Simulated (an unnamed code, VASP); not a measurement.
ZnSe: VASP beside the unnamed code

```xyz
2
Lattice="0.0000 2.8329 2.8329 2.8329 0.0000 2.8329 2.8329 2.8329 0.0000" Properties=species:S:1:pos:R:3 pbc="T T T"
Zn    0.0000    0.0000    0.0000
Se    1.4164    1.4164    1.4164
```

Change from the starting cell: strained cell.

Alike in both runs: task relaxation of the atoms; functional LDA; k mesh 8 × 8 × 8; occupations gaussian, width 0.02 eV; no spin polarisation.

|  | VASP | unnamed code |
| --- | --- | --- |
| version | VASP 6.6.1 | unnamed code |
| potentials or method | VASP PAW LDA potentials, release 64 (Zn, Se), cutoff 520 eV | scalar-relativistic, plane waves, PAW |
| valence electrons in the cell | 18 | 28 |

```tsv
	VASP	unnamed code	unnamed code less VASP
gap on the k mesh at the Fermi level, each at its own relaxed structure (eV)	1.07	1.03	-0.040
```

LDA's correlation is that of Perdew and Zunger in VASP and of Perdew and Wang (1992) in the unnamed code. VASP's potentials hold 18 valence electrons a cell and the unnamed code's 28, so a difference there can come from the potentials and not from the codes. The unnamed code's warnings: stress scf threshold loose.

Noted on VASP's run: the relaxation stopped at its first step, so nothing moved.

Run times:

- unnamed code: 1.4 s of wall time on 2 threads of an Intel Xeon 6975P-C (Granite Rapids), started by `dft run input.yaml --threads 2 --pin off --max-ram 6144MiB --backend cpu --events-out ev --progress --plain --runs-dir out`.

Each run was timed once on a shared host, so it is rough. The unnamed code's time covers its whole relaxation. The unnamed code was a development build.
